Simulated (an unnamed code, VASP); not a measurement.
**Sn: VASP beside the unnamed code**

INCAR

```
SYSTEM = Sn
ALGO = Normal ; EDIFF = 1E-6
ENCUT = 500 ; GGA = PE
GGA_COMPAT = .False. ; ISIF = 2
ISMEAR = -1 ; LASPH = .True.
LCHARG = .False. ; LREAL = .False.
LWAVE = .False. ; NBANDS = 13
NELM = 120 ; PREC = Accurate
SIGMA = 0.05
```

The input KPOINTS:

```
k-points
0
Gamma
  11 11 11
  0 0 0
```

The input POSCAR:

```
Sn
1.0
   -1.7492592239      1.7989121400      2.3691131866
    1.7492592239     -1.7989121400      2.3691131866
    1.7492592239      1.7989121400     -2.3691131866
Sn
1
Direct
    0.0000000000      0.0000000000      0.0000000000
```

File input.yaml:

```yaml
crystal:
  lattice:
    - [-1.7492592239, 1.79891214, 2.3691131866]
    - [1.7492592239, -1.79891214, 2.3691131866]
    - [1.7492592239, 1.79891214, -2.3691131866]
  atoms:
    - { symbol: Sn, position: [0.0, 0.0, 0.0] }
hamiltonian:
  xc: pbe
  pseudopotentials: { kind: paw, paw: { folder: soft_1 } }
kpoints:
  mp_grid: { grid: [11, 11, 11] }
scf:
  occupations: { method: fermi_dirac, width: 0.05 }
output:
  forces: true
  stress: true
  eigenvalues: true
```

Alike in both runs: task single point; functional PBE; k mesh 11 × 11 × 11; occupations fermi-dirac, width 0.05 eV; no spin polarisation.

```csv
,VASP,unnamed code
version,VASP 6.6.1,unnamed code
potentials or method,"VASP PAW PBE potentials, release 64 (Sn_d)",unnamed-code PAW soft_1
plane-wave cutoff (eV),500,420
valence electrons in the cell,14,14
```

```tsv
	VASP	unnamed code	unnamed code less VASP
gap on the k mesh at the Fermi level (eV)	none	none	-
pressure (GPa)	-2.6	-2.6	+0.05
traceless stress, the component that is largest in VASP (GPa)	-0.99	-0.99	-0.001
```

A gap of «none» marks a metal or a gap that the smearing closes. With one functional, cell and mesh, what is left measures potentials, basis and numerics.

Time and hardware:

- unnamed code: 2.7 s of wall time on 1 thread of an Intel Xeon at 2.3 GHz, started by `dft run input.yaml --threads 1 --pin off --max-ram 3584MiB --backend cpu --events-out ev --progress --plain --runs-dir out`.

Each run was timed once on a host shared with other jobs, which can slow it. A time includes anything else that the run computed. The unnamed code was a development build.
